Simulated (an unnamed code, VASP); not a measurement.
**One calculation of CoO, two programs**

```
Co O
1.0
    -3.01600    3.01600    4.21450
     1.50800   -1.50800    2.10725
     1.50800    1.50800   -2.10725
Co O
2 2
Direct
  0.00000 0.00000 0.00000
  0.50000 0.00000 0.00000
  0.25000 0.50000 0.00000
  0.75000 0.50000 0.00000
```

Alike in both runs: task single point; functional PBE; k mesh 5 × 10 × 10; occupations fermi-dirac, width 0.05 eV; no spin polarisation.

|  | VASP | unnamed code |
| --- | --- | --- |
| version | VASP 6.6.1 | unnamed code |
| potentials or method | VASP PAW PBE potentials, release 64 (Co, O) | PAW plane waves |
| plane-wave cutoff (eV) | 520 | 420 |
| valence electrons in the cell | 30 | 46 |

VASP gave:

```
pressure (GPa) : -18.2
```

Q: What did the unnamed code give for the same quantities?

A: Pressure (GPa): -17.9.

The functional is the same, so the differences come from potentials, cutoffs and numerics. VASP's potentials hold 30 valence electrons a cell and the unnamed code's 46, so a difference there can come from the potentials and not from the codes.

Time and hardware:

|  | VASP | unnamed code |
| --- | --- | --- |
| wall time | not given | 5.9 s |
| run on | 1 core | 2 threads |
| processor | Intel Xeon 8259CL | Arm Neoverse V1 |
| launch command | `mpirun -np 1 vasp_std > vasp.out` | `dft run input.yaml --threads 2 --pin off --max-ram 5632MiB --backend cpu --events-out ev --progress --plain --runs-dir out` |

Each run was timed once on a host shared with other jobs, which can slow it. A run may also have computed things that aren't shown. The unnamed code was a development build. These times show the scale of the cost.
